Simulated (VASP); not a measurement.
A run of VASP 6.6.1:

INCAR

```
  PREC = Accurate
  ENCUT = 520
  EDIFF = 1E-6
  ISMEAR = 0
  SIGMA = 0.05
  LREAL = F
  LASPH = T
  NELM = 100
  ALGO = Normal
  ISIF = 2
  LWAVE = F
  LCHARG = F
  NBANDS = 24
```

Contents of KPOINTS:

```
Automatic mesh
0
Gamma
  8 8 6
```

File POSCAR:

```
BaS
1.0
    4.4123825862      0.0000000000      0.0000000000
   -2.2061912931      3.8212354109      0.0000000000
    0.0000000000      0.0000000000      7.7539147376
Ba S
2 2
Direct
    0.3333333333      0.6666666667      0.2500000000
    0.6666666667      0.3333333333      0.7500000000
    0.0000000000      0.0000000000      0.0000000000
    0.0000000000      0.0000000000      0.5000000000
```

Potentials or basis: VASP PAW LDA potentials, release 64 (Ba_sv, S).

Command:

```bash
$ cat potpaw_LDA.64/Ba_sv/POTCAR potpaw_LDA.64/S/POTCAR > POTCAR
$ mpirun -np 1 vasp_std > vasp.out
```

Hardware: 1 thread of Intel(R) Xeon(R) Platinum 8259CL CPU @ 2.50GHz (Skylake/Cascade Lake), on a shared host.

Task: How long does it take, and how much memory?

Result: Wall time 91 s on 1 thread of Intel(R) Xeon(R) Platinum 8259CL CPU @ 2.50GHz (Skylake/Cascade Lake), with other jobs on the host, peak memory 0.28 GiB. Counts: scf iterations 14, k points 40.
